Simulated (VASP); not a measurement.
A run of VASP 6.6.1:

The input INCAR:

```
PREC     = Accurate       # precision mode
ENCUT    = 520            # plane-wave cutoff, eV
EDIFF    = 1E-6           # SCF threshold, eV
ISMEAR   = -1             # smearing method
SIGMA    = 0.05           # smearing width, eV
LREAL    = F              # projectors in reciprocal space
LASPH    = T              # aspherical terms in the spheres
NELM     = 80             # most SCF steps
ALGO     = Normal         # electronic algorithm
ISIF     = 2              # what is computed and relaxed
LWAVE    = F              # write WAVECAR
LCHARG   = F              # write CHGCAR
GGA      = PE             # functional
NBANDS   = 15             # bands
```

The input KPOINTS:

```
regular mesh
0
Gamma
  12 12 12
```

The input POSCAR:

```
TaSb
1.0
    0.0000000000      2.7402934961      2.7402934961
    2.7402934961      0.0000000000      2.7402934961
    2.7402934961      2.7402934961      0.0000000000
Ta Sb
1 1
Direct
    0.0000000000      0.0000000000      0.0000000000
    0.2500000000      0.2500000000      0.2500000000
```

Potentials or basis: VASP PAW PBE potentials, release 64 (Ta_pv, Sb).

The run is started by

```console
$ cat potpaw_PBE.64/Ta_pv/POTCAR potpaw_PBE.64/Sb/POTCAR > POTCAR
$ mpirun -np 1 vasp_std > vasp.out
```

Hardware: 1 thread of Intel(R) Xeon(R) Platinum 8375C CPU @ 2.90GHz (Ice Lake), with other jobs on the host.

**Question.** How long does it take, and how much memory?

**Answer.** Run time: 47 s on 1 thread of Intel(R) Xeon(R) Platinum 8375C CPU @ 2.90GHz (Ice Lake), with other jobs on the host, peak memory 0.2 GiB. Counts: scf iterations 12, k points 72.
